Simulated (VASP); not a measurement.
A run of VASP 6.6.1 is set up as follows.

The input INCAR:

```
SYSTEM = CdTe
ALGO = Normal
EDIFF = 1E-6
ENCUT = 500
GGA = PE
GGA_COMPAT = .FALSE.
ISIF = 2
ISMEAR = 0
LASPH = .TRUE.
LCHARG = .FALSE.
LREAL = .FALSE.
LWAVE = .FALSE.
NBANDS = 16
NELM = 120
PREC = Accurate
SIGMA = 0.01
```

Contents of KPOINTS:

```
k-points
0
G
  8 8 8
  0 0 0
```

The input POSCAR:

```
CdTe
1.0
    0.0000000000      3.3098067673      3.3098067673
    3.3098067673      0.0000000000      3.3098067673
    3.3098067673      3.3098067673      0.0000000000
Cd Te
1 1
Direct
    0.0000000000      0.0000000000      0.0000000000
    0.2500000000      0.2500000000      0.2500000000
```

Potentials or basis: VASP PAW PBE potentials, release 64 (Cd, Te).

Launch:

```console
$ cat potpaw_PBE.64/Cd/POTCAR potpaw_PBE.64/Te/POTCAR > POTCAR
$ mpirun -np 1 vasp_std > vasp.out
```

Task: Estimate the band gap on the k mesh.

Result: 0.58 eV.

Task: Estimate the pressure.

Result: 0.1 GPa.

Caveat: semilocal functionals underestimate gaps, and a narrow one can read as zero; spin-orbit coupling is left out, which moves the levels of the heavy elements.

Time and hardware: the PBE single point behind this (2 atoms in its input) took 46 s (wall time) on one MPI rank of Intel Xeon 8481C. The host was shared, so the time is rough.
